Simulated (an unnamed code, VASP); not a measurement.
GaN: VASP beside the unnamed code

File INCAR:

```
SYSTEM = GaN
ALGO = Normal ; EDIFF = 1E-7
ENCUT = 520 ; GGA = PS
ISIF = 2 ; ISMEAR = 0
LASPH = .True. ; LCHARG = .True.
LELF = .True. ; LREAL = .False.
LVHAR = .True. ; LWAVE = .False.
NBANDS = 26 ; NELM = 100
PREC = Accurate ; SIGMA = 0.05
```

Contents of KPOINTS:

```
k-points
0
Gamma
  12 12 6
  0 0 0
```

File POSCAR:

```
GaN
1.0
    3.1825784872      0.0000000000      0.0000000000
   -1.5912892436      2.7561938194      0.0000000000
    0.0000000000      0.0000000000      5.1854260795
Ga N
2 2
Direct
    0.3355598600      0.6619398298      0.9641017469
    0.6779849636      0.2608494263      0.4993424477
    0.3389161855      0.7540036327      0.3998596511
    0.6475389909      0.3232071112      0.8866961543
```

Input for the unnamed code:

```yaml
crystal:
  lattice:
    - [3.1825784872, 0.0, 0.0]
    - [-1.5912892436, 2.7561938194, 0.0]
    - [0.0, 0.0, 5.1854260795]
  atoms:
    - { symbol: Ga, position: [0.33555986, 0.6619398298, 0.9641017469] }
    - { symbol: Ga, position: [0.6779849636, 0.2608494263, 0.4993424477] }
    - { symbol: "N", position: [0.3389161855, 0.7540036327, 0.3998596511] }
    - { symbol: "N", position: [0.6475389909, 0.3232071112, 0.8866961543] }
basis:
  ecutwfc: 420
kpoints:
  mp_grid: { grid: [12, 12, 6] }
hamiltonian:
  xc: pbesol
scf:
  occupations: { method: gaussian, width: 0.05 }
output:
  forces: true
  stress: true
  eigenvalues: true
```

Change from the starting cell: all atoms moved at random (sigma 0.15 Å a component).

Alike in both runs: task single point; functional PBEsol; k mesh 12 × 12 × 6; occupations gaussian, width 0.05 eV; no spin polarisation.

|  | VASP | unnamed code |
| --- | --- | --- |
| version | VASP 6.6.1 | unnamed code |
| potentials or method | VASP PAW PBE potentials, release 64 (Ga_d, N), cutoff 520 eV | scalar-relativistic, plane waves, PAW |
| valence electrons in the cell | 36 | 36 |

The unnamed code gave:

```
gap on the k mesh at the Fermi level (eV)                     : 1.33
least direct gap on the mesh (eV)                             : 1.33
pressure (GPa)                                                : 24.7
traceless stress, the component that is largest in VASP (GPa) : 41.80
rms of the force components (eV/Å)                            : 6.403
```

Task: What did VASP give for the same quantities?

Result: gap on the k mesh at the Fermi level (eV): 1.34; least direct gap on the mesh (eV): 1.34; pressure (GPa): 24.2; traceless stress, the component that is largest in VASP (GPa): 41.05; rms of the force components (eV/Å): 6.314.

VASP's potentials were made for PBE, not for PBEsol. Atom by atom the forces differ by 0.090 eV/Å (rms over components).

Run times:

|  | VASP | unnamed code |
| --- | --- | --- |
| wall time | not given | 30 s |
| run on | 1 core | 2 threads |
| processor | Intel Xeon 6975P-C (Granite Rapids) | Intel Xeon at 2.7 GHz |
| launch command | `mpirun -np 1 vasp_std > vasp.out` | `dft run input.yaml --threads 2 --pin off --max-ram 5120MiB --backend cpu --events-out ev --progress --plain --runs-dir out` |

Each time is that of a single run on a shared host, so it is rough. A run may also have computed things that aren't shown. The unnamed code was a development build.
